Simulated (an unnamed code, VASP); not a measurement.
## AlN: VASP beside the unnamed code

The input POSCAR:

```
AlN
1.0
    3.1100000000      0.0000000000      0.0000000000
   -1.5550000000      2.6933390058      0.0000000000
    0.0000000000      0.0000000000     28.0000000000
Al N
1 1
Direct
    0.3333333333      0.6666666667      0.5178571429
    0.6666666667      0.3333333333      0.4821428571
```

File INCAR.step1:

```
ALGO = Normal
DIPOL = 0.5 0.5 0.500
EDIFF = 1E-5
ENCUT = 580
GGA = PE
GGA_COMPAT = F
IDIPOL = 3
ISMEAR = 0
LASPH = T
LCHARG = F
LDIPOL = T
LREAL = F
LWAVE = T
NBANDS = 11
NELM = 120
NELMDL = -8
PREC = Accurate
SIGMA = 0.02
```

Contents of INCAR.step2:

```
ALGO = Normal
DIPOL = 0.5 0.5 0.500
EDIFF = 1E-6
ENCUT = 580
GGA_COMPAT = F
IDIPOL = 3
ISIF = 2
ISMEAR = 0
ISTART = 1
LASPH = T
LCHARG = F
LDIPOL = T
LMIXTAU = T
LREAL = F
LWAVE = F
METAGGA = R2SCAN
NBANDS = 11
NELM = 120
PREC = Accurate
SIGMA = 0.02
```

KPOINTS

```
k-points
0
Gamma
  9 9 1
```

Input for the unnamed code:

```yaml
crystal:
  lattice:
    - [3.11, 0.0, 0.0]
    - [-1.555, 2.6933390058, 0.0]
    - [0.0, 0.0, 28.0]
  atoms:
    - { symbol: Al, position: [0.3333333333, 0.6666666667, 0.5178571429] }
    - { symbol: "N", position: [0.6666666667, 0.3333333333, 0.4821428571] }
  periodic: [true, true, false]
basis:
  ecutwfc: 500
kpoints:
  mp_grid: { grid: [9, 9, 1] }
hamiltonian:
  xc: r2scan
scf:
  occupations: { method: gaussian, width: 0.02 }
output:
  forces: true
  stress: true
  eigenvalues: true
```

Alike in both runs: task single point; functional r2SCAN; k mesh 9 × 9 × 1; occupations gaussian, width 0.02 eV; no spin polarisation.

|  | VASP | unnamed code |
| --- | --- | --- |
| version | VASP 6.6.1 | unnamed code |
| potentials or method | VASP PAW PBE potentials, release 64 (Al, N), cutoff 580 eV | scalar-relativistic, plane waves, PAW |
| valence electrons in the cell | 8 | 8 |

|  | VASP | unnamed code | unnamed code less VASP |
| --- | --- | --- | --- |
| gap on the k mesh at the Fermi level (eV) | none | none | - |
| rms of the force components (eV/Å) | 3.765 | 3.762 | -0.0024 |

VASP's potentials were made for PBE, not for r2SCAN. Atom by atom the forces differ by 0.002 eV/Å (rms over components). A gap of «none» marks a metal or a gap that the smearing closes.

Run times:

- unnamed code: 2.5 s of wall time on 4 threads of an Intel Xeon 6975P-C (Granite Rapids), started by `dft run input.yaml --threads 4 --pin off --max-ram 12288MiB --backend cpu --events-out ev --progress --plain --runs-dir out`.

Each run was timed once on a shared host, so it is rough. A time includes anything else that the run computed. The unnamed code was a development build. These times show the scale of the cost.
